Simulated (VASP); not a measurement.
The system is Ni.

```xyz
4
Lattice="3.1134 0.0000 0.0000 -1.5567 2.6963 0.0000 0.0000 0.0000 5.1371" Properties=species:S:1:pos:R:3 pbc="T T T"
Ni    0.0000    1.7975    2.2475
Ni    1.5567    0.8988    4.8161
Ni    1.5567    0.8988    2.8896
Ni    0.0000    1.7975    0.3211
```

This isn't the form of Ni at room conditions, which is fcc.

* Program: VASP 6.6.1
* Task: relaxation of cell and atoms
* Functional: PBE
* Potentials or basis: VASP PAW PBE potentials, release 64 (Ni)
* Cutoff: 600 eV
* k mesh: 6 × 6 × 4
* Occupations: gaussian, width 0.1 eV
* Spin: collinear spin, ferromagnetic start
* Starting moments: [0.83, 0.83, 0.83, 0.83] μB

At the start: pressure 103.6 GPa; volume 10.78 Å³/atom.

Question: Where does the relaxation end?

Answer: Over 43 steps the energy falls by 1514.4 meV/atom and the volume is 15.21 Å³/atom (+41.0 %); space group P6_3/mmc (No. 194, to 0.1 Å) before, P6/mmm (No. 191, to 0.1 Å); moment 2.59 μB per cell.

The path:
| step | energy change (eV) | largest force (eV/Å) | pressure (GPa) | volume (Å³) |
| --- | --- | --- | --- | --- |
| 1 | 0.0000 | 0.2097 | 103.60 | 43.12 |
| 3 | -5.0743 | 0.1250 | -1.28 | 67.37 |
| 5 | -5.0784 | 0.1253 | 0.16 | 66.27 |
| 7 | -5.0800 | 0.0111 | 0.17 | 66.30 |
| 9 | -5.0884 | 0.0337 | -0.62 | 66.80 |
| 11 | -5.1481 | 0.0954 | -3.96 | 68.95 |
| 13 | -5.3032 | 0.2499 | -12.11 | 75.27 |
| 15 | -5.3125 | 0.4830 | -10.67 | 73.18 |
| 17 | -5.3051 | 0.4789 | -10.45 | 73.01 |
| 19 | -5.3057 | 0.4793 | -10.51 | 73.05 |
| 21 | -5.3079 | 0.4784 | -10.66 | 73.20 |
| 23 | -5.3126 | 0.4694 | -11.43 | 73.82 |
| 25 | -5.3245 | 0.4721 | -11.40 | 73.73 |
| 27 | -5.3777 | 0.4826 | -11.35 | 73.33 |
| 29 | -5.5611 | 0.4659 | -10.56 | 71.69 |
| 31 | -5.6201 | 0.3866 | -9.53 | 70.68 |
| 33 | -5.6916 | 0.2659 | -8.30 | 69.32 |
| 35 | -6.0438 | 0.1705 | -0.90 | 61.61 |
| 37 | -6.0513 | 0.1546 | 0.74 | 60.53 |
| 39 | -6.0568 | 0.0520 | -0.17 | 60.92 |
| 41 | -6.0569 | 0.0610 | -0.08 | 60.88 |
| 43 | -6.0576 | 0.0014 | 0.03 | 60.82 |

Final structure:
```
Ni
1.0
     3.89897    0.00000    0.00000
    -1.94949    3.37661    0.00000
     0.00000    0.00000    4.61998
Ni
4
Direct
  0.33333 0.66667 0.49998
  0.66667 0.33333 0.99998
  0.66667 0.33333 0.50002
  0.33333 0.66667 0.00002
```

Caveat: the k points lie up to 0.34 Å⁻¹ apart in the final cell; the volume moved by over 15 % at a fixed basis, so the end points are rough.

The PBE cell relaxation behind this (4 atoms in its input) took 17 min of wall time on one MPI rank of Intel Xeon 6975P-C (Granite Rapids). Launch command: `mpirun -np 1 vasp_std > vasp.out`. The host was shared with other jobs, which can slow a run.
